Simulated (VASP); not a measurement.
# AlAs (R3m) in VASP: notebook

Runs on AlAs. Level: PBEsol. Tasks: single point.

All numbers are computed with VASP 6.6.1; they aren't measurements. Logs are shortened: lines on timing, memory, paths and dates and some standing lists are left out, and cuts for length are marked.

### Step 1. The cell of the first run

The structure is trigonal, space group R3m (No. 160). Conventional cell: a = 4.023 Å, b = 4.023 Å, c = 9.730 Å, α = 90.00°, β = 90.00°, γ = 120.00°. Within 3.2 Å of Al (site symmetry 3m) lie 4 As at 2.45 to 2.46 Å. As (site symmetry 3m) has 4 Al at 2.45 to 2.46 Å within 3.2 Å.

### Step 2. Single point, PBEsol (strained cell)

INCAR reads:

```
SYSTEM = AlAs
PREC = Accurate ; ENCUT = 500
EDIFF = 1E-6 ; ISMEAR = 0
SIGMA = 0.02 ; LREAL = .FALSE.
LASPH = .TRUE. ; NELM = 120
ALGO = Normal ; ISIF = 2
LWAVE = .FALSE. ; LCHARG = .FALSE.
GGA = PS ; NBANDS = 11
GGA_COMPAT = .FALSE.
```

KPOINTS reads:

```
regular mesh
0
G
  9 9 9
  0 0 0
```

POSCAR reads:

```
AlAs
1.0
   -0.0236441585      2.8207481105      2.8207481105
    2.8207481105     -0.0236441585      2.8207481105
    2.8207481105      2.8207481105     -0.0236441585
Al As
1 1
Direct
   -0.0006548779     -0.0006548779     -0.0006548779
    0.2506548779      0.2506548779      0.2506548779
```

Potentials or basis: VASP PAW PBE potentials, release 64 (Al, As).

The run is started by

```sh
$ cat potpaw_PBE.64/Al/POTCAR potpaw_PBE.64/As/POTCAR > POTCAR
$ mpirun -np 1 vasp_std > vasp.out
```

OUTCAR:

```text
SYSTEM = AlAs
   PREC = Accurate
   ENCUT = 500
   EDIFF = 1E-6
   ISMEAR = 0
   LREAL = .FALSE.
   LASPH = .TRUE.
   NELM = 120
   ISIF = 2
   GGA = PS

 ion  position               nearest neighbor table
   1  0.999  0.999  0.999-   2 2.45   2 2.46   2 2.46   2 2.46
   2  0.251  0.251  0.251-   1 2.45   1 2.46   1 2.46   1 2.46

  LATTYP: Found a trigonal (rhomboedric) cell.
 ALAT       =     3.9892103043
 COS(alpha) =     0.4916005000

  Lattice vectors:

 A1 = (  -0.0236441585,   2.8207481105,   2.8207481105)
 A2 = (   2.8207481105,  -0.0236441585,   2.8207481105)
 A3 = (   2.8207481105,   2.8207481105,  -0.0236441585)

Analysis of symmetry for initial positions (statically):
=====================================================================
 Subroutine PRICEL returns:
 Original cell was already a primitive cell.

 Routine SETGRP: Setting up the symmetry group for a
 trigonal (rhombohedral) supercell.

 Subroutine GETGRP returns: Found  6 space group operations
 (whereof  6 operations were pure point group operations)
 out of a pool of 12 trial point group operations.

The static configuration has the point symmetry C_3v.

Analysis of symmetry for dynamics (positions and initial velocities):
=====================================================================
 Subroutine PRICEL returns:
 Original cell was already a primitive cell.

 Routine SETGRP: Setting up the symmetry group for a
 trigonal (rhombohedral) supercell.

 Subroutine GETGRP returns: Found  6 space group operations
 (whereof  6 operations were pure point group operations)
 out of a pool of 12 trial point group operations.

The dynamic configuration has the point symmetry C_3v.

 Subroutine INISYM returns: Found  6 space group operations
 (whereof  6 operations are pure point group operations),
 and found     1 'primitive' translations

----------------------------------------------------------------------------------------

                                     Primitive cell

  volume of cell :      45.4516

  direct lattice vectors                    reciprocal lattice vectors
    -0.023644159  2.820748110  2.820748110    -0.175044641  0.176524308  0.176524308
     2.820748110 -0.023644159  2.820748110     0.176524308 -0.175044641  0.176524308
     2.820748110  2.820748110 -0.023644159     0.176524308  0.176524308 -0.175044641

  length of vectors
     3.989210304  3.989210304  3.989210304     0.304897178  0.304897178  0.304897178

  position of ions in fractional coordinates (direct lattice)
     0.999345122  0.999345122  0.999345122
     0.250654878  0.250654878  0.250654878

  ion indices of the primitive-cell ions
   primitive index   ion index
                 1           1
                 2           2

----------------------------------------------------------------------------------------

 KPOINTS: regular mesh

Automatic generation of k-mesh.
 Grid dimensions read from file:
 generate k-points for:    9    9    9

 Generating k-lattice:

  Cartesian coordinates                     Fractional coordinates (reciprocal lattice)
    -0.019449405  0.019613812  0.019613812     0.111111111  0.000000000  0.000000000
     0.019613812 -0.019449405  0.019613812     0.000000000  0.111111111  0.000000000
     0.019613812  0.019613812 -0.019449405     0.000000000  0.000000000  0.111111111

  Length of vectors
     0.033877464  0.033877464  0.033877464

  Shift w.r.t. Gamma in fractional coordinates (k-lattice)
     0.000000000  0.000000000  0.000000000

 Subroutine IBZKPT returns following result:
 ===========================================

 Found     85 irreducible k-points:

 Following reciprocal coordinates:
            Coordinates               Weight
  0.000000  0.000000  0.000000      1.000000
  0.111111  0.000000  0.000000      6.000000
  0.222222  0.000000  0.000000      6.000000
  0.333333  0.000000  0.000000      6.000000
  0.444444  0.000000  0.000000      6.000000
  0.111111  0.111111  0.000000      6.000000
[... 16 lines left out ...]
 -0.333333  0.333333  0.000000      6.000000
  0.444444  0.444444 -0.000000      6.000000
 [... further k-points ...]
   k-points           NKPTS =     85   k-points in BZ     NKDIM =     85   number of bands    NBANDS=     11
   number of dos      NEDOS =    301   number of ions     NIONS =      2
   total plane-waves  NPLWV =  27000
   dimension x,y,z NGX =    30 NGY =   30 NGZ =   30
   dimension x,y,z NGXF=    60 NGYF=   60 NGZF=   60
   ions per type =               1   1
   NGX,Y,Z   is equivalent  to a cutoff of  12.50, 12.50, 12.50 a.u.
   NGXF,Y,Z  is equivalent  to a cutoff of  25.00, 25.00, 25.00 a.u.
 SYSTEM =  AlAs
   PREC   = accura    normal or accurate (medium, high low for compatibility)
   ISTART =      0    job   : 0-new  1-cont  2-samecut
   ICHARG =      2    charge: 1-file 2-atom 10-const
   ISPIN  =      1    spin polarized calculation?
   LNONCOLLINEAR =      F non collinear calculations
   LSORBIT =      F    spin-orbit coupling
   LASPH  =      T    aspherical Exc in radial PAW
   ENCUT  =  500.0 eV  36.75 Ry    6.06 a.u.   7.27  7.27  7.27*2*pi/ulx,y,z
   NELM   =    120;   NELMIN=  2; NELMDL= -5     # of ELM steps
   EDIFF  = 0.1E-05   stopping-criterion for ELM
   LREAL  =      F    real-space projection
   EDIFFG = 0.1E-04   stopping-criterion for IOM
   NSW    =      0    number of steps for IOM
   IBRION =     -1    ionic relax: 0-MD 1-quasi-New 2-CG
   NFREE  =      0    steps in history (QN), initial steepest desc. (CG)
   ISIF   =      2    stress and relaxation
   ISYM   =      2    0-nonsym 1-usesym 2-fastsym
   POTIM  = 0.5000    time-step for ionic-motion
   TEBEG  =    0.0;   TEEND  =   0.0 temperature during run
   PSTRESS=    0.0 pullay stress
   NELECT =       8.0000    total number of electrons
   NUPDOWN=      -1.0000    fix difference up-down
   EMIN   =  10.00;   EMAX   =-10.00  energy-range for DOS
   EFERMI =   0.00;   METHOD = LEGACY
   ISMEAR =     0;   SIGMA  =   0.02  broadening in eV -4-tet -1-fermi 0-gaus
   EFERMI_NEDOS =   21; number of points for ismear=-14 and -15
   IALGO  =     38    algorithm
   IMIX   =      4    mixing-type and parameters
     AMIX     =   0.40;   BMIX     =  1.00
     AMIX_MAG =   1.60;   BMIX_MAG =  1.00
  volume/ion in A,a.u.               =      22.73       153.36
  Fermi-wavevector in a.u.,A,eV,Ry     =   0.917463  1.733753 11.452537  0.841738
  Thomas-Fermi vector in A             =   2.042434
   LORBIT       =      0    0 simple, 1 ext, 2 COOP (PROOUT), +10 PAW based schemes
   GGA     = PS    functional components
   LHFCALC =     F    Hartree Fock is set to
   AEXX    =    0.0000 exact exchange contribution
   IVDW    =     0    specifies the selected vdW correction
   LEPSILON=     F    determine dielectric tensor
   LRPA    =     F    only Hartree local field effects (RPA)
 non-spin polarized calculation
 Gauss-broadening in eV      SIGMA  =   0.02
  energy-cutoff  :      500.00
  volume of cell :       45.45
 maximum number of plane-waves:      1175
 NGX is ok and might be reduce to    30
   NGX = 15   NGY = 15   NGZ = 15

 number of electron       8.0000000 magnetization

 Free energy of the ion-electron system (eV)
  ---------------------------------------------------
  ext. energy  EPLUGINS =         0.00000000
  ---------------------------------------------------
  free energy    TOTEN  =       -10.06357209 eV

  energy without entropy =      -10.06357209  energy(sigma->0) =      -10.06357209

 E-fermi :   3.9820     XC(G=0):  -9.1873

 val. band max:        3.8531295579   @ k =   0.0000   0.0000   0.0000
 cond. band min:       5.1713155368   @ k =   0.4444   0.4444  -0.0000
 fundamental gap:      1.3181859789
 Fermi energy:         3.9819729199

 k-point     1 :       0.0000    0.0000    0.0000
  band No.  band energies     occupation
      1      -8.0918      2.00000
      2       3.7476      2.00000
      3       3.7476      2.00000
      4       3.8531      2.00000
      5       5.7382      0.00000
      6       7.9954      0.00000
      7       7.9954      0.00000
      8       8.1448      0.00000
      9      12.4832      0.00000
     10      12.7698      0.00000
     11      12.7698      0.00000

 k-point     2 :       0.1111    0.0000    0.0000
  band No.  band energies     occupation
      1      -7.9714      2.00000
      2       2.5356      2.00000
      3       3.6218      2.00000
      4       3.7100      2.00000
      5       6.4671      0.00000
      6       8.2264      0.00000
      7       8.2709      0.00000
      8       8.3597      0.00000
      9      12.2117      0.00000
     10      12.2504      0.00000
     11      13.0941      0.00000

 k-point     3 :       0.2222    0.0000    0.0000
  band No.  band energies     occupation
      1      -7.6306      2.00000
      2       0.7711      2.00000
      3       3.3537      2.00000
      4       3.4286      2.00000
      5       6.4439      0.00000
      6       8.5919      0.00000
      7       8.6836      0.00000
      8       9.7069      0.00000
      9      11.8860      0.00000
     10      11.9985      0.00000
     11      13.1560      0.00000

 k-point     4 :       0.3333    0.0000    0.0000
  band No.  band energies     occupation
      1      -7.1513      2.00000
      2      -0.7465      2.00000
      3       3.1075      2.00000
      4       3.1702      2.00000
      5       6.1153      0.00000
      6       8.5850      0.00000
      7       8.6524      0.00000
      8      11.1496      0.00000
      9      12.6837      0.00000
     10      12.8273      0.00000
     11      13.0458      0.00000

 k-point     5 :       0.4444    0.0000    0.0000
  band No.  band energies     occupation
      1      -6.7466      2.00000
      2      -1.6882      2.00000
      3       2.9698      2.00000
      4       3.0253      2.00000
      5       5.9164      0.00000
      6       8.4294      0.00000
      7       8.4928      0.00000
      8      11.3898      0.00000
      9      14.2739      0.00000
     10      14.3448      0.00000
     11      14.6273      0.00000
[... 211 lines left out ...]
 k-point    21 :       0.4444    0.3333    0.0000
  band No.  band energies     occupation
      1      -6.4463      2.00000
      2      -1.1203      2.00000
      3       1.3597      2.00000
      4       1.8942      2.00000
      5       5.7272      0.00000
      6       6.8042      0.00000
      7      11.8204      0.00000
      8      12.2205      0.00000
      9      14.5090      0.00000
     10      15.8199      0.00000
     11      16.5499      0.00000

 k-point    22 :      -0.4444    0.3333   -0.0000
  band No.  band energies     occupation
      1      -6.2090      2.00000
      2      -1.3946      2.00000
      3       0.5624      2.00000
      4       1.9844      2.00000
      5       5.9375      0.00000
      6       8.1688      0.00000
      7      11.5109      0.00000
      8      11.8356      0.00000
      9      13.5332      0.00000
     10      14.3206      0.00000
     11      17.5557      0.00000

 k-point    23 :      -0.3333    0.3333    0.0000
  band No.  band energies     occupation
      1      -6.2686      2.00000
      2      -1.2801      2.00000
      3       0.2197      2.00000
      4       2.2850      2.00000
      5       6.3399      0.00000
      6       9.9695      0.00000
      7      11.0438      0.00000
      8      11.3288      0.00000
      9      11.6744      0.00000
     10      12.6751      0.00000
     11      17.9391      0.00000

 k-point    24 :       0.4444    0.4444   -0.0000
  band No.  band energies     occupation
      1      -6.2184      2.00000
      2      -1.5040      2.00000
      3       1.5957      2.00000
      4       1.6949      2.00000
      5       5.1713      0.00000
      6       6.0806      0.00000
      7      13.6050      0.00000
      8      13.6329      0.00000
      9      14.8946      0.00000
     10      16.1821      0.00000
     11      16.7394      0.00000

 [... further k-points ...]

------------------------ aborting loop because EDIFF is reached ----------------------------------------

  FORCE on cell =-STRESS in cart. coord.  units (eV):
  Direction    XX          YY          ZZ          XY          YZ          ZX
  --------------------------------------------------------------------------------------
  -------------------------------------------------------------------------------------
  Total        0.1838737      0.1838737      0.1838737      0.1221760      0.1221760      0.1221760
  in kB        6.4815793      6.4815793      6.4815793      4.3067250      4.3067250      4.3067250
  external PRESSURE =       6.4815793 kB  Pullay stress =       0.0000000 kB

 VOLUME and BASIS-vectors are now :
 -----------------------------------------------------------------------------
  energy-cutoff  :      500.00
  volume of cell :       45.45
      direct lattice vectors                 reciprocal lattice vectors
    -0.023644159  2.820748110  2.820748110    -0.175044641  0.176524308  0.176524308
     2.820748110 -0.023644159  2.820748110     0.176524308 -0.175044641  0.176524308
     2.820748110  2.820748110 -0.023644159     0.176524308  0.176524308 -0.175044641

 POSITION                                       TOTAL-FORCE (eV/Angst)
 -----------------------------------------------------------------------------------
      5.61417      5.61417      5.61417        -0.001041     -0.001041     -0.001041
      1.40814      1.40814      1.40814         0.001041      0.001041      0.001041
 -----------------------------------------------------------------------------------
    total drift:                                0.000023      0.000023      0.000023

  FREE ENERGIE OF THE ION-ELECTRON SYSTEM (eV)
  ---------------------------------------------------
  free  energy   TOTEN  =       -10.0635720882 eV

  energy  without entropy=      -10.0635720882  energy(sigma->0) =      -10.06357209
```

Run time: 46 s. Hardware: 1 thread of AMD EPYC 7R13, shared host; peak memory 0.16 GiB.

What came out:

* Free energy: -10.0636 eV
* Pressure: 0.6 GPa
* Band gap on the k mesh: 1.32 eV (least direct gap 1.89 eV)

Caveat: the cell differs from its parent crystal (strained cell); the PAW data sets were made with another functional, which shifts forces and pressure a little; an odd mesh through Γ misses points on the zone boundary, where band edges can lie.

(Part 1 of 2 ends here.)
